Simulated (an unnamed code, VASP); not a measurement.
## Os: VASP beside the unnamed code

File INCAR:

```
SYSTEM = Os
ALGO = Normal
EDIFF = 1E-6
ENCUT = 500
GGA = CA
GGA_COMPAT = .False.
ISIF = 2
ISMEAR = -1
LASPH = .True.
LCHARG = .False.
LREAL = .False.
LWAVE = .False.
NBANDS = 23
NELM = 120
PREC = Accurate
SIGMA = 0.2
```

The input KPOINTS:

```
k-points
0
Gamma
  13 13 8
  0 0 0
```

File POSCAR:

```
Os
1.0
    2.7175247593      0.0000000000      0.0000000000
   -1.3587623796      2.3534454770      0.0000000000
    0.0000000000      0.0000000000      4.2844606214
Os
2
Direct
    0.3333333333      0.6666666667      0.2500000000
    0.6666666667      0.3333333333      0.7500000000
```

Input for the unnamed code:

```yaml
crystal:
  lattice:
    - [2.7175247593, 0.0, 0.0]
    - [-1.3587623796, 2.353445477, 0.0]
    - [0.0, 0.0, 4.2844606214]
  atoms:
    - { symbol: Os, position: [0.3333333333, 0.6666666667, 0.25] }
    - { symbol: Os, position: [0.6666666667, 0.3333333333, 0.75] }
hamiltonian:
  xc: lda
  pseudopotentials:
    kind: paw
    paw:
      Os: "pseudopotentials/Os.paw"
basis:
  ecutwfc: 420
  fft_grid_basis: typed
kpoints:
  mp_grid: { grid: [13, 13, 8], shift: [0, 0, 0] }
magnetization:
  spin_polarized: false
scf:
  occupations: { method: fermi_dirac, width: 0.2 }
  lower_state_search: "off"
output:
  stress: true
```

Alike in both runs: task single point; functional LDA; k mesh 13 × 13 × 8; occupations fermi-dirac, width 0.2 eV; no spin polarisation.

|  | VASP | unnamed code |
| --- | --- | --- |
| version | VASP 6.6.1 | unnamed code |
| potentials or method | VASP PAW LDA potentials, release 64 (Os_sv_GW), cutoff 500 eV | plane waves (420 eV) with PAW, scalar-relativistic |
| valence electrons in the cell | 32 | 32 |

The unnamed code gave:

| Item | Value |
| --- | --- |
| pressure (GPa) | 0.6 |
| traceless stress, the component that is largest in VASP (GPa) | 0.36 |

Question: What did VASP give for the same quantities?

Answer: Pressure (GPa): -0.1; traceless stress, the component that is largest in VASP (GPa): 0.52.

LDA's correlation is that of Perdew and Zunger in VASP and of Perdew and Wang (1992) in the unnamed code.

Neither program's run includes spin-orbit coupling.

How long it took:

- unnamed code: 1.2 s of wall time on 2 threads of an Arm Neoverse V2, started by `dft run input.yaml --threads 2 --pin off --max-ram 5120MiB --backend cpu --events-out ev --progress --plain --runs-dir out`.

Each run was timed once on a host shared with other jobs, which can slow it. A run may also have computed things that aren't shown. The unnamed code was a development build.
